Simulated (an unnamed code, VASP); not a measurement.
**Two plane-wave programs on Al3Cu**

File POSCAR:

```
Al3Cu
1.0
    2.7784054294      0.0000000000      0.0000000000
    0.0000000000      2.7784054294      0.0000000000
    0.0000000000      0.0000000000      7.5134034100
Al Cu
3 1
Direct
    0.0000000000      0.0000000000      0.5000000000
    0.5000000000      0.5000000000      0.2261155100
    0.5000000000      0.5000000000      0.7738844900
    0.0000000000      0.0000000000      0.0000000000
```

INCAR.step1

```
  PREC = Accurate
  ENCUT = 520
  ISMEAR = -5
  SIGMA = 0.1
  LREAL = False
  LASPH = True
  NELM = 80
  NBANDS = 18
  GGA = PE
  ALGO = Normal
  EDIFF = 1E-4
  LWAVE = True
  LCHARG = False
```

The input INCAR.step2:

```
  PREC = Accurate
  ENCUT = 520
  EDIFF = 1E-7
  ISMEAR = -5
  SIGMA = 0.1
  LREAL = False
  LASPH = True
  NELM = 80
  ALGO = Normal
  ISIF = 2
  LWAVE = False
  LCHARG = False
  METAGGA = R2SCAN
  LMIXTAU = True
  NBANDS = 18
  ISTART = 1
```

KPOINTS

```
Automatic mesh
0
Gamma
  16 16 6
```

Input for the unnamed code:

```yaml
crystal:
  lattice:
    - [2.7784054294, 0.0, 0.0]
    - [0.0, 2.7784054294, 0.0]
    - [0.0, 0.0, 7.51340341]
  atoms:
    - { symbol: Al, position: [0.0, 0.0, 0.5] }
    - { symbol: Al, position: [0.5, 0.5, 0.22611551] }
    - { symbol: Al, position: [0.5, 0.5, 0.77388449] }
    - { symbol: Cu, position: [0.0, 0.0, 0.0] }
basis:
  ecutwfc: 500
kpoints:
  mp_grid: { grid: [16, 16, 6] }
hamiltonian:
  xc: r2scan
scf:
  occupations: { method: tetrahedron }
output:
  forces: true
  stress: true
  eigenvalues: true
```

Alike in both runs: task single point; functional r2SCAN; k mesh 16 × 16 × 6; occupations tetrahedron; no spin polarisation.

|  | VASP | unnamed code |
| --- | --- | --- |
| version | VASP 6.6.1 | unnamed code |
| potentials or method | VASP PAW PBE potentials, release 64 (Al, Cu) | scalar-relativistic, plane waves, PAW |
| plane-wave cutoff (eV) | 520 | 500 |
| valence electrons in the cell | 20 | 28 |

|  | VASP | unnamed code | unnamed code less VASP |
| --- | --- | --- | --- |
| gap on the k mesh at the Fermi level (eV) | none | none | - |
| pressure (GPa) | 0.3 | 0.4 | +0.18 |
| traceless stress, the component that is largest in VASP (GPa) | 1.30 | 1.30 | +0.001 |
| rms of the force components (eV/Å) | 0.047 | 0.059 | +0.0114 |

VASP's potentials were made for PBE, not for r2SCAN. Atom by atom the forces differ by 0.011 eV/Å (rms over components). A gap of «none» marks a metal or a gap that the smearing closes. VASP's potentials hold 20 valence electrons a cell and the unnamed code's 28, so a difference there can come from the potentials and not from the codes. The unnamed code's warnings: band table not solved further, tetrahedron derivatives may miss energy slope.

Time and hardware:

- unnamed code: 40 s of wall time on 1 thread of an AMD EPYC (Zen 3), started by `dft run input.yaml --threads 1 --pin off --max-ram 2560MiB --backend cpu --events-out ev --progress --plain --runs-dir out`.

Each time is that of a single run on a shared host, so it is rough. A time includes anything else that the run computed. The unnamed code was a development build.
